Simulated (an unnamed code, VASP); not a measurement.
## Two plane-wave programs on ZrS2

Contents of POSCAR:

```
ZrS2
1.0
    3.5777657209      0.0000000000      0.0000000000
   -1.7888828604      3.0984360031      0.0000000000
    0.0000000000      0.0000000000     30.9315500032
Zr S
1 2
Direct
    0.3333333333      0.6666666667      0.2909650502
    0.6666666667      0.3333333333      0.3414957844
    0.6666666667      0.3333333333      0.2404343160
```

The input INCAR.step1:

```
ALGO = Normal
DIPOL = 0.5 0.5 0.291
EDIFF = 1E-5
ENCUT = 400
GGA = PE
GGA_COMPAT = False
IDIPOL = 3
ISIF = 2
ISMEAR = 0
LASPH = True
LDIPOL = True
LREAL = False
LWAVE = True
NBANDS = 19
NELM = 120
NELMDL = -8
PREC = Accurate
SIGMA = 0.01
```

File INCAR.step2:

```
ALGO = Normal
DIPOL = 0.5 0.5 0.291
EDIFF = 1E-6
ENCUT = 400
GGA = PE
GGA_COMPAT = False
HFSCREEN = 0.2079
IDIPOL = 3
ISIF = 2
ISMEAR = 0
ISTART = 1
LASPH = True
LCHARG = True
LDIPOL = True
LELF = True
LHFCALC = True
LREAL = False
LVACPOTAV = True
LVHAR = True
LWAVE = False
NBANDS = 19
NELM = 120
PREC = Accurate
PRECFOCK = Normal
SIGMA = 0.01
```

The input KPOINTS:

```
k-points
0
Gamma
  6 6 1
```

Input for the unnamed code:

```yaml
crystal:
  lattice:
    - [3.5777657209, 0.0, 0.0]
    - [-1.7888828604, 3.0984360031, 0.0]
    - [0.0, 0.0, 30.9315500032]
  atoms:
    - { symbol: Zr, position: [0.3333333333, 0.6666666667, 0.2909650502] }
    - { symbol: S, position: [0.6666666667, 0.3333333333, 0.3414957844] }
    - { symbol: S, position: [0.6666666667, 0.3333333333, 0.240434316] }
  periodic: [true, true, false]
kpoints:
  mp_grid: { grid: [6, 6, 1] }
  band_path:
    path:
      - [0.0, 0.0, 0.0]
      - [0.5, 0.0, 0.0]
      - [0.3333333333, 0.3333333333, 0.0]
      - [-0.119792, 0.239583, 0.0]
      - [0.0, 0.380208, 0.0]
      - [0.2, 0.2, 0.0]
    npoints: 1
hamiltonian:
  xc: hse06
scf:
  occupations: { method: fixed }
  n_extra_bands: 4
output:
  forces: true
  stress: true
  eigenvalues: true
```

Alike in both runs: task single point; functional HSE06; k mesh 6 × 6 × 1; no spin polarisation.

```csv
,VASP,unnamed code
version,VASP 6.6.1,unnamed code
potentials or method,"VASP PAW PBE potentials, release 64 (Zr_sv, S)","plane waves, PAW"
plane-wave cutoff (eV),400,420
occupations,"gaussian, width 0.01 eV",fixed
valence electrons in the cell,24,24
```

The unnamed code gave:

| Item | Value |
| --- | --- |
| gap on the k mesh at the Fermi level (eV) | 1.89 |
| rms of the force components (eV/Å) | 0.076 |

Which values does VASP return?

gap on the k mesh at the Fermi level (eV): 1.90; rms of the force components (eV/Å): 0.080.

Atom by atom the forces differ by 0.004 eV/Å (rms over components). The unnamed code's warnings: stress exchange threshold loose, stress scf threshold loose.

Run times:

- unnamed code: 36 s of wall time on 1 NVIDIA H100 GPU, with 2 threads of an AMD EPYC 7R13 (Zen 3).

Each time is that of a single run on a shared host, so it is rough. A time includes anything else that the run computed. The unnamed code was a development build. These times show the scale of the cost.
